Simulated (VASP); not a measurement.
# CeH2: single point with LDA

CeH2:

```
CELL_PARAMETERS angstrom
0.00000 2.90260 2.90260
2.90260 0.00000 2.90260
2.90260 2.90260 0.00000
ATOMIC_POSITIONS crystal
Ce 0.00000 0.00000 0.00000
H 0.25000 0.25000 0.25000
H 0.75000 0.75000 0.75000
```

```yaml
Program: VASP 6.6.1
Task: single point
Functional: LDA
Potentials_or_basis: VASP PAW LDA potentials, release 64 (Ce, H)
Cutoff: 520 eV
k_mesh: 9 × 9 × 9
Occupations: gaussian, width 0.1 eV
Spin: collinear spin, ferromagnetic start
Starting_moments: "[1.3, 0.0, 0.0] μB"
```

```
Pressure                                              : -10.9 GPa
Net moment                                            : 1.07 μB per cell
Site moments                                          : Ce +0.96; H -0.00 μB
Valence electrons inside the program's atomic spheres : Ce 9.49; H 0.50
```

Levels at points of the mesh, in eV from the Fermi level:
Spin up:
| k point | band 4 | band 5 | band 6 | band 7 | band 8 | band 9 | band 10 | band 11 |
| --- | --- | --- | --- | --- | --- | --- | --- | --- |
| (0.00, 0.00, 0.00) | -17.35 | -6.21 | -2.19 | 0.08 | 0.08 | 0.08 | 0.26 | 0.26 |
Spin down:
```
           k point  band 4  band 5  band 6  band 7  band 8  band 9
(0.00, 0.00, 0.00)  -17.01   -6.12   -2.08    0.62    0.62    0.62
```

Run time: 60 s on 1 thread of Intel Xeon 8481C, on a shared host, peak memory 0.21 GiB.

Caveat: the magnetic or orbital state may not be the lowest; the cell stands under tension; spin-orbit coupling is left out, which moves the levels of the heavy elements; semilocal functionals describe open f shells poorly, which spoils levels, moments and volumes. The state reached can hang on the start; a lower one may exist.
